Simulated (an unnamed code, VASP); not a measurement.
**Cd: VASP beside the unnamed code**

The input POSCAR:

```
Cd
1.0
    2.9645614865      0.0000000000      0.0000000000
    0.0000000000      2.9645614865      0.0000000000
    0.0000000000      0.0000000000      2.9645614865
Cd
1
Direct
    0.0000000000      0.0000000000      0.0000000000
```

INCAR.step1

```
SYSTEM = Cd
PREC = Accurate
ENCUT = 600
ISMEAR = 0
SIGMA = 0.1
LREAL = .FALSE.
LASPH = .TRUE.
NELM = 60
GGA = PE
ALGO = Normal
EDIFF = 1E-4
LWAVE = .TRUE.
LCHARG = .FALSE.
```

The input INCAR.step2:

```
SYSTEM = Cd
PREC = Accurate
ENCUT = 600
EDIFF = 1E-7
ISMEAR = 0
SIGMA = 0.1
LREAL = .FALSE.
LASPH = .TRUE.
NELM = 60
ALGO = Normal
ISIF = 3
LWAVE = .FALSE.
LCHARG = .FALSE.
METAGGA = R2SCAN
LMIXTAU = .TRUE.
IBRION = 2
NSW = 100
EDIFFG = -0.01
ISTART = 1
```

Contents of KPOINTS:

```
Automatic mesh
0
G
  18 18 18
  0 0 0
```

Input for the unnamed code:

```yaml
crystal:
  lattice:
    - [2.9645614865, 0.0, 0.0]
    - [0.0, 2.9645614865, 0.0]
    - [0.0, 0.0, 2.9645614865]
  atoms:
    - { symbol: Cd, position: [0.0, 0.0, 0.0] }
basis:
  ecutwfc: 500
kpoints:
  mp_grid: { grid: [18, 18, 18] }
hamiltonian:
  xc: r2scan
scf:
  occupations: { method: gaussian, width: 0.1 }
output:
  forces: true
  stress: true
  eigenvalues: true
relax:
  adjacent_minimum: "off"
  f_tol: 0.01
  max_steps: 80
  cell: { stress_tol: 0.05 }
```

Alike in both runs: task relaxation of cell and atoms; functional r2SCAN; k mesh 18 × 18 × 18; occupations gaussian, width 0.1 eV; no spin polarisation.

|  | VASP | unnamed code |
| --- | --- | --- |
| version | VASP 6.6.1 | unnamed code |
| potentials or method | VASP PAW PBE potentials, release 64 (Cd) | scalar-relativistic, plane waves, PAW |
| plane-wave cutoff (eV) | 600 | 500 |
| valence electrons in the cell | 12 | 20 |

|  | VASP | unnamed code | unnamed code less VASP |
| --- | --- | --- | --- |
| gap on the k mesh at the Fermi level, each at its own relaxed structure (eV) | none | none | - |
| relaxed volume (Å³/atom) | 25.69 | 25.54 | -0.145 |
| relaxed length of the cell vector where the two differ most in proportion (Å) | 2.951 | 2.945 | -0.0056 |

VASP's potentials were made for PBE, not for r2SCAN. A gap of «none» marks a metal or a gap that the smearing closes. VASP's potentials hold 12 valence electrons a cell and the unnamed code's 20, so a difference there can come from the potentials and not from the codes.
